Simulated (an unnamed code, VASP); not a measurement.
One calculation of SiO2, two programs

```
Si O
1.0
    -2.51375    2.51375    3.68946
     2.51375   -2.51375    3.68946
     2.51375    2.51375   -3.68946
Si O
2 4
Direct
  0.00000 0.00000 0.00000
  0.75000 0.25000 0.50000
  0.96689 0.62500 0.84189
  0.37500 0.21689 0.34189
  0.78311 0.12500 0.15811
  0.87500 0.03311 0.65811
```

Alike in both runs: functional PBE; k mesh 8 × 8 × 8; occupations gaussian, width 0.02 eV; no spin polarisation.

The unnamed code relaxed the structure, and its values are those at the end. VASP's run is a single point on that final structure, the one shown.

|  | VASP | unnamed code |
| --- | --- | --- |
| version | VASP 6.6.1 | unnamed code |
| potentials or method | VASP PAW PBE potentials, release 64 (Si, O) | scalar-relativistic, plane waves, PAW |
| plane-wave cutoff (eV) | 520 | 420 |
| valence electrons in the cell | 32 | 32 |

The unnamed code gave:

```
gap on the k mesh at the Fermi level (eV) : 5.73
least direct gap on the mesh (eV)         : 5.73
pressure (GPa)                            : 0.0
```

Q: Which values does VASP return?

A: gap on the k mesh at the Fermi level (eV): 5.73; least direct gap on the mesh (eV): 5.73; pressure (GPa): 0.1.

Cost of the runs:

|  | unnamed code | VASP |
| --- | --- | --- |
| wall time | 169 s | not given |
| run on | 1 thread | 1 core |
| processor | Arm Neoverse V1 | Intel Xeon Platinum 8259CL (Skylake/Cascade Lake) |
| launch command | `dft run input.yaml --threads 1 --pin off --max-ram 2560MiB --backend cpu --events-out ev --progress --plain --runs-dir out` | `mpirun -np 1 vasp_std > vasp.out` |

Each run was timed once on a host shared with other jobs, which can slow it. The unnamed code's time covers its whole relaxation, of 12 steps. The unnamed code was a development build. These times show the scale of the cost.
